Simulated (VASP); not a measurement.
Here is a VASP 6.6.1 calculation.

Contents of INCAR:

```
SYSTEM = RaSi
ALGO = Normal
EDIFF = 1E-6
ENCUT = 520
GGA = PE
ISIF = 2
ISMEAR = 0
LASPH = .TRUE.
LCHARG = .TRUE.
LELF = .TRUE.
LREAL = .FALSE.
LVHAR = .TRUE.
LWAVE = .FALSE.
NBANDS = 22
NELM = 100
PREC = Accurate
SIGMA = 0.05
```

Contents of KPOINTS:

```
k-points
0
G
  4 4 4
  0 0 0
```

POSCAR

```
RaSi
1.0
    2.4872676869     -7.1660485353      0.0000000000
    2.4872676869      7.1660485353      0.0000000000
    0.0000000000      0.0000000000      4.3921666102
Ra Si
2 2
Direct
    0.8730398224      0.1269601776      0.2500000000
    0.1269601776      0.8730398224      0.7500000000
    0.5453617087      0.4546382913      0.2500000000
    0.4546382913      0.5453617087      0.7500000000
```

Potentials or basis: VASP PAW PBE potentials, release 64 (Ra_sv, Si).

Run with:

```sh
$ cat potpaw_PBE.64/Ra_sv/POTCAR potpaw_PBE.64/Si/POTCAR > POTCAR
$ mpirun -np 1 vasp_std > vasp.out
```

Problem. What does it give for the band gap on the k mesh?

Solution. Zero (bands 14 and 15 overlap by 0.32 eV).

Problem. Predict the pressure.

Solution. -1.1 GPa.

Stress tensor (GPa, compression positive):
```
-1.08  0.00  0.00
 0.00 -1.17  0.00
 0.00  0.00 -1.11
```

Caveat: spin-orbit coupling is left out, which moves the levels of the heavy elements.

The PBE single point behind this (4 atoms in its input) took 1.8 min of wall time on one MPI rank of Intel Xeon Platinum 8375C (Ice Lake). The host was shared with other jobs.
